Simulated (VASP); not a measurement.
# V (Im-3m) in VASP: single point with PBE

Aim: the single point of V with PBE.

Everything below comes from runs of VASP 6.6.1. Logs are shortened: lines on timing, memory, paths and dates and some standing lists are left out, and cuts for length are marked.

## Step 1: The cell of the first run

It takes space group Im-3m (No. 229, cubic). The conventional cell has a = 2.997 Å, b = 2.997 Å, c = 2.997 Å, α = 90.00°, β = 90.00°, γ = 90.00°. Within 3.4 Å of V (site symmetry m-3m) lie 14 V at 2.60 to 3.00 Å.

## Step 2: Single point, PBE

File INCAR:

```
SYSTEM = V
PREC = Accurate ; ENCUT = 500
EDIFF = 1E-6 ; ISMEAR = 0
SIGMA = 0.1 ; LREAL = .False.
LASPH = .True. ; NELM = 120
ALGO = Normal ; ISIF = 2
LWAVE = .False. ; LCHARG = .False.
GGA = PE ; NBANDS = 12
GGA_COMPAT = .False.
```

File KPOINTS:

```
Automatic mesh
0
Gamma
  20 20 20
  0 0 0
```

File POSCAR:

```
V
1.0
   -1.4986215447      1.4986215447      1.4986215447
    1.4986215447     -1.4986215447      1.4986215447
    1.4986215447      1.4986215447     -1.4986215447
V
1
Direct
    0.0000000000      0.0000000000      0.0000000000
```

Potentials or basis: VASP PAW PBE potentials, release 64 (V_sv).

Run with:

```
$ cat potpaw_PBE.64/V_sv/POTCAR > POTCAR
$ mpirun -np 1 vasp_std > vasp.out
```

OUTCAR:

```text
SYSTEM = V
   PREC = Accurate
   ENCUT = 500
   EDIFF = 1E-6
   ISMEAR = 0
   LREAL = .False.
   LASPH = .True.
   NELM = 120
   ISIF = 2
   GGA = PE

 ion  position               nearest neighbor table
   1  0.000  0.000  0.000-

  LATTYP: Found a body centered cubic cell.
 ALAT       =     2.9972430894

  Lattice vectors:

 A1 = (  -1.4986215447,   1.4986215447,   1.4986215447)
 A2 = (   1.4986215447,  -1.4986215447,   1.4986215447)
 A3 = (   1.4986215447,   1.4986215447,  -1.4986215447)

Analysis of symmetry for initial positions (statically):
=====================================================================
 Subroutine PRICEL returns:
 Original cell was already a primitive cell.

 Routine SETGRP: Setting up the symmetry group for a
 body centered cubic supercell.

 Subroutine GETGRP returns: Found 48 space group operations
 (whereof 48 operations were pure point group operations)
 out of a pool of 48 trial point group operations.

The static configuration has the point symmetry O_h .

Analysis of symmetry for dynamics (positions and initial velocities):
=====================================================================
 Subroutine PRICEL returns:
 Original cell was already a primitive cell.

 Routine SETGRP: Setting up the symmetry group for a
 body centered cubic supercell.

 Subroutine GETGRP returns: Found 48 space group operations
 (whereof 48 operations were pure point group operations)
 out of a pool of 48 trial point group operations.

The dynamic configuration has the point symmetry O_h .

 Subroutine INISYM returns: Found 48 space group operations
 (whereof 48 operations are pure point group operations),
 and found     1 'primitive' translations

----------------------------------------------------------------------------------------

                                     Primitive cell

  volume of cell :      13.4628

  direct lattice vectors                    reciprocal lattice vectors
    -1.498621545  1.498621545  1.498621545     0.000000000  0.333639938  0.333639938
     1.498621545 -1.498621545  1.498621545     0.333639938  0.000000000  0.333639938
     1.498621545  1.498621545 -1.498621545     0.333639938  0.333639938  0.000000000

  length of vectors
     2.595688657  2.595688657  2.595688657     0.471838126  0.471838126  0.471838126

  position of ions in fractional coordinates (direct lattice)
     0.000000000  0.000000000  0.000000000

  ion indices of the primitive-cell ions
   primitive index   ion index
                 1           1

----------------------------------------------------------------------------------------

 KPOINTS: Automatic mesh

Automatic generation of k-mesh.
 Grid dimensions read from file:
 generate k-points for:   20   20   20

 Generating k-lattice:

  Cartesian coordinates                     Fractional coordinates (reciprocal lattice)
     0.000000000  0.016681997  0.016681997     0.050000000  0.000000000  0.000000000
     0.016681997  0.000000000  0.016681997     0.000000000  0.050000000  0.000000000
     0.016681997  0.016681997  0.000000000     0.000000000  0.000000000  0.050000000

  Length of vectors
     0.023591906  0.023591906  0.023591906

  Shift w.r.t. Gamma in fractional coordinates (k-lattice)
     0.000000000  0.000000000  0.000000000

 Subroutine IBZKPT returns following result:
 ===========================================

 Found    256 irreducible k-points:

 Following reciprocal coordinates:
            Coordinates               Weight
  0.000000  0.000000  0.000000      1.000000
  0.050000  0.000000  0.000000     12.000000
  0.100000  0.000000  0.000000     12.000000
  0.150000  0.000000  0.000000     12.000000
  0.200000  0.000000  0.000000     12.000000
  0.250000  0.000000  0.000000     12.000000
[... 16 lines left out ...]
  0.200000  0.100000  0.000000     48.000000
  0.250000  0.100000  0.000000     48.000000
 [... further k-points ...]
   k-points           NKPTS =    256   k-points in BZ     NKDIM =    256   number of bands    NBANDS=     12
   number of dos      NEDOS =    301   number of ions     NIONS =      1
   total plane-waves  NPLWV =   8000
   dimension x,y,z NGX =    20 NGY =   20 NGZ =   20
   dimension x,y,z NGXF=    40 NGYF=   40 NGZF=   40
   ions per type =               1
   NGX,Y,Z   is equivalent  to a cutoff of  12.81, 12.81, 12.81 a.u.
   NGXF,Y,Z  is equivalent  to a cutoff of  25.62, 25.62, 25.62 a.u.
 SYSTEM =  V
   PREC   = accura    normal or accurate (medium, high low for compatibility)
   ISTART =      0    job   : 0-new  1-cont  2-samecut
   ICHARG =      2    charge: 1-file 2-atom 10-const
   ISPIN  =      1    spin polarized calculation?
   LNONCOLLINEAR =      F non collinear calculations
   LSORBIT =      F    spin-orbit coupling
   LASPH  =      T    aspherical Exc in radial PAW
   ENCUT  =  500.0 eV  36.75 Ry    6.06 a.u.   4.73  4.73  4.73*2*pi/ulx,y,z
   NELM   =    120;   NELMIN=  2; NELMDL= -5     # of ELM steps
   EDIFF  = 0.1E-05   stopping-criterion for ELM
   LREAL  =      F    real-space projection
[... 7 lines left out ...]
   TEBEG  =    0.0;   TEEND  =   0.0 temperature during run
   PSTRESS=    0.0 pullay stress
   NELECT =      13.0000    total number of electrons
   NUPDOWN=      -1.0000    fix difference up-down
   EMIN   =  10.00;   EMAX   =-10.00  energy-range for DOS
   EFERMI =   0.00;   METHOD = LEGACY
   ISMEAR =     0;   SIGMA  =   0.10  broadening in eV -4-tet -1-fermi 0-gaus
   EFERMI_NEDOS =   21; number of points for ismear=-14 and -15
   IALGO  =     38    algorithm
   IMIX   =      4    mixing-type and parameters
     AMIX     =   0.40;   BMIX     =  1.00
     AMIX_MAG =   1.60;   BMIX_MAG =  1.00
  volume/ion in A,a.u.               =      13.46        90.85
  Fermi-wavevector in a.u.,A,eV,Ry     =   1.618120  3.057803 35.624289  2.618311
  Thomas-Fermi vector in A             =   2.712434
   LORBIT       =      0    0 simple, 1 ext, 2 COOP (PROOUT), +10 PAW based schemes
   GGA     = PE    functional components
   LHFCALC =     F    Hartree Fock is set to
   AEXX    =    0.0000 exact exchange contribution
   IVDW    =     0    specifies the selected vdW correction
   LEPSILON=     F    determine dielectric tensor
   LRPA    =     F    only Hartree local field effects (RPA)
 non-spin polarized calculation
 Gauss-broadening in eV      SIGMA  =   0.10
  energy-cutoff  :      500.00
  volume of cell :       13.46
 maximum number of plane-waves:       370
   NGX =  9   NGY =  9   NGZ =  9

 number of electron      12.9999990 magnetization

 Free energy of the ion-electron system (eV)
  ---------------------------------------------------
  ext. energy  EPLUGINS =         0.00000000
  ---------------------------------------------------
  free energy    TOTEN  =        -8.99664373 eV

  energy without entropy =       -8.98787046  energy(sigma->0) =       -8.99225710

 E-fermi :   9.7096     XC(G=0): -12.9078

 val. band max:        9.7083368374   @ k =  -0.3000   0.3000   0.1500
 cond. band min:       9.7122077943   @ k =   0.1000   0.0500   0.0500
 fundamental gap:      0.0038709569
 Fermi energy:         9.7096410364

 k-point     1 :       0.0000    0.0000    0.0000
  band No.  band energies     occupation
      1     -54.0091      2.00000
      2     -27.3090      2.00000
      3     -27.3090      2.00000
      4     -27.3090      2.00000
      5       3.1258      2.00000
      6      10.1230      0.00000
      7      10.1230      0.00000
      8      10.1230      0.00000
      9      12.1335      0.00000
     10      12.1335      0.00000
     11      30.2049      0.00000
     12      30.2049      0.00000

 k-point     2 :       0.0500    0.0000    0.0000
  band No.  band energies     occupation
      1     -54.0044      2.00000
      2     -27.3322      2.00000
      3     -27.3161      2.00000
      4     -27.3093      2.00000
      5       3.2272      2.00000
      6      10.0796      0.00000
      7      10.1144      0.00000
      8      10.1952      0.00000
      9      12.0824      0.00000
     10      12.1362      0.00000
     11      30.0250      0.00000
     12      30.1951      0.00000

 k-point     3 :       0.1000    0.0000    0.0000
  band No.  band energies     occupation
      1     -53.9906      2.00000
      2     -27.3988      2.00000
      3     -27.3366      2.00000
      4     -27.3098      2.00000
      5       3.5249      2.00000
      6       9.9557      0.00050
      7      10.0770      0.00000
      8      10.4080      0.00000
      9      11.9577      0.00000
     10      12.1456      0.00000
     11      29.4830      0.00000
     12      30.0913      0.00000
[... 286 lines left out ...]
 k-point    23 :       0.2000    0.1000    0.0000
  band No.  band energies     occupation
      1     -53.9015      2.00000
      2     -27.7951      2.00000
      3     -27.4542      2.00000
      4     -27.3414      2.00000
      5       5.5222      2.00000
      6       9.2882      2.00000
      7       9.4796      1.99886
      8      11.6614      0.00000
      9      12.0374      0.00000
     10      12.3783      0.00000
     11      25.9003      0.00000
     12      27.5726      0.00000

 k-point    24 :       0.2500    0.1000    0.0000
  band No.  band energies     occupation
      1     -53.8723      2.00000
      2     -27.9161      2.00000
      3     -27.5042      2.00000
      4     -27.3438      2.00000
      5       6.1356      2.00000
      6       9.0604      2.00000
      7       9.4358      1.99989
      8      11.7575      0.00000
      9      12.4198      0.00000
     10      12.6806      0.00000
     11      24.3230      0.00000
     12      26.8102      0.00000

 [... further k-points ...]

------------------------ aborting loop because EDIFF is reached ----------------------------------------

  FORCE on cell =-STRESS in cart. coord.  units (eV):
  Direction    XX          YY          ZZ          XY          YZ          ZX
  --------------------------------------------------------------------------------------
  -------------------------------------------------------------------------------------
  Total        0.0061848      0.0061848      0.0061848     -0.0000000      0.0000000      0.0000000
  in kB        0.7360339      0.7360339      0.7360339     -0.0000000      0.0000000      0.0000000
  external PRESSURE =       0.7360339 kB  Pullay stress =       0.0000000 kB

 VOLUME and BASIS-vectors are now :
 -----------------------------------------------------------------------------
  energy-cutoff  :      500.00
  volume of cell :       13.46
      direct lattice vectors                 reciprocal lattice vectors
    -1.498621545  1.498621545  1.498621545     0.000000000  0.333639938  0.333639938
     1.498621545 -1.498621545  1.498621545     0.333639938  0.000000000  0.333639938
     1.498621545  1.498621545 -1.498621545     0.333639938  0.333639938  0.000000000

 POSITION                                       TOTAL-FORCE (eV/Angst)
 -----------------------------------------------------------------------------------
      0.00000      0.00000      0.00000        -0.000000     -0.000000      0.000000
 -----------------------------------------------------------------------------------
    total drift:                                0.000000     -0.000000      0.000000

  FREE ENERGIE OF THE ION-ELECTRON SYSTEM (eV)
  ---------------------------------------------------
  free  energy   TOTEN  =        -8.9966437323 eV

  energy  without entropy=       -8.9878704643  energy(sigma->0) =       -8.99225710
```

Wall time 40 s (1 thread of Intel Xeon 8481C, shared host); peak memory 0.15 GiB.

Results:

```
Free energy            : -8.9966 eV
Pressure               : 0.1 GPa
Band gap on the k mesh : zero (an odd number of electrons rules out a gap without spin polarisation)
```
